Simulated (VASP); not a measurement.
Here is a VASP 6.6.1 calculation.

The input POSCAR:

```
PbSe
1.0
    0.0000000000      3.0887022131      3.2452994153
    3.0887022131      0.0000000000      3.2452994153
    3.0887022131      3.0887022131      0.0000000000
Pb Se
1 1
Direct
    0.0000000000      0.0000000000      0.0000000000
    0.5000000000      0.5000000000      0.5000000000
```

INCAR.step1

```
PREC = Accurate ; ENCUT = 520
EDIFF = 1E-5 ; ISMEAR = 0
SIGMA = 0.01 ; LREAL = F
LASPH = T ; NELM = 100
ALGO = Normal ; ISIF = 2
LWAVE = T ; LCHARG = F
GGA = PE ; NBANDS = 17
KPAR = 2
```

File INCAR.step2:

```
PREC = Accurate ; ENCUT = 520
EDIFF = 1E-6 ; ISMEAR = 0
SIGMA = 0.01 ; LREAL = F
LASPH = T ; NELM = 100
ALGO = Normal ; ISIF = 2
LWAVE = F ; LCHARG = F
GGA = PE ; LHFCALC = T
HFSCREEN = 0.2079 ; PRECFOCK = Normal
ISTART = 1 ; NBANDS = 17
KPAR = 2
```

Contents of KPOINTS:

```
regular mesh
0
Gamma
  6 6 6
```

Potentials or basis: VASP PAW PBE potentials, release 64 (Pb_d, Se).

Launch:

```bash
$ cat potpaw_PBE.64/Pb_d/POTCAR potpaw_PBE.64/Se/POTCAR > POTCAR
$ cp INCAR.step1 INCAR
$ mpirun -np 2 vasp_std > vasp.out
$ cp INCAR.step2 INCAR
$ mpirun -np 2 vasp_std > vasp.out
```

Q: Estimate the band gap on the k mesh.

A: 0.91 eV.

Q: Predict the pressure.

A: -2.2 GPa.

Stress tensor (GPa, compression positive):
```
-0.91  0.00  0.00
 0.00 -0.91  0.00
 0.00  0.00 -4.76
```

Caveat: the cell differs from its parent crystal (uniaxial z strain +5.1%); the PAW data sets were made with another functional, which shifts forces and pressure a little; spin-orbit coupling is left out, which moves the levels of the heavy elements. A k mesh can miss the band edges.

Cost: the HSE06 single point behind this (2 atoms in its input) took 81 min (wall time) on 2 MPI ranks of Intel Xeon Platinum 8259CL (Skylake/Cascade Lake). The host was shared with other jobs.
